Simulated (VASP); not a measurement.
GdN: single point with PBE

GdN:

```
Gd N
1.0
     0.00000    2.49280    2.56758
     2.49280    0.00000    2.56758
     2.49280    2.49280    0.00000
Gd N
1 1
Direct
  0.50000 0.50000 0.50000
  0.00000 0.00000 0.00000
```

```json
{
  "Program": "VASP 6.6.1",
  "Task": "single point",
  "Functional": "PBE",
  "Potentials or basis": "VASP PAW PBE potentials, release 64 (Gd, N)",
  "Cutoff": "520 eV",
  "k mesh": "12 × 12 × 12",
  "Occupations": "gaussian, width 0.05 eV",
  "Spin": "collinear spin, ferromagnetic start",
  "Starting moments": "[7.55, 0.0] μB"
}
```

```
Pressure                                              : -3.8 GPa
Band gap on the k mesh                                : zero (filled and empty bands overlap)
Net moment                                            : 7.00 μB per cell
Site moments                                          : Gd +6.80; N -0.08 μB
Valence electrons inside the program's atomic spheres : Gd 15.20; N 3.62
```

Stress tensor (GPa, compression positive):
```
-2.22  0.00  0.00
 0.00 -2.22  0.00
 0.00  0.00 -7.09
```

Levels at points of the mesh, in eV from the Fermi level:
Spin up:
| k point | band 12 | band 13 | band 14 | band 15 | band 16 | band 17 | band 18 | band 19 |
| --- | --- | --- | --- | --- | --- | --- | --- | --- |
| (0.00, 0.00, 0.00) | -3.36 | 0.08 | 0.22 | 0.22 | 2.26 | 2.53 | 2.53 | 2.82 |
| (0.50, 0.00, 0.00) | -3.35 | -3.35 | -2.54 | -2.53 | 4.93 | 5.61 | 5.75 | 6.38 |
| (0.50, 0.50, 0.00) | -3.42 | -1.71 | -0.39 | -0.21 | -0.21 | 6.20 | 6.30 | 7.30 |
| (0.50, 0.00, 0.50) | -3.41 | -1.46 | -0.46 | -0.38 | -0.26 | 5.96 | 6.55 | 7.13 |
Spin down:
| k point | band 4 | band 5 | band 6 | band 7 | band 8 | band 9 | band 10 | band 11 | band 12 | band 13 |
| --- | --- | --- | --- | --- | --- | --- | --- | --- | --- | --- |
| (0.00, 0.00, 0.00) | -18.66 | -13.01 | -0.94 | -0.85 | -0.85 | 1.58 | 2.08 | 2.08 | 2.08 | 2.63 |
| (0.50, 0.00, 0.00) | -18.73 | -11.22 | -4.04 | -2.42 | -2.41 | 1.70 | 1.80 | 1.80 | 2.00 | 2.03 |
| (0.50, 0.50, 0.00) | -19.02 | -12.71 | -1.39 | -0.83 | -0.83 | 0.32 | 1.86 | 1.91 | 1.93 | 1.93 |
| (0.50, 0.00, 0.50) | -19.06 | -12.71 | -1.14 | -0.96 | -0.80 | 0.24 | 1.83 | 1.91 | 1.95 | 1.96 |

Run time: 4.6 min on 1 thread of Intel(R) Xeon(R) 6975P-C (Granite Rapids) (shared host), peak memory 0.34 GiB.

Caveat: the cell stands under tension; spin-orbit coupling is left out, which moves the levels of the heavy elements; a cell with one magnetic atom can't hold antiferromagnetic order, which such compounds often take; semilocal functionals describe open f shells poorly, which spoils levels, moments and volumes. The state reached can hang on the start; a lower one may exist.
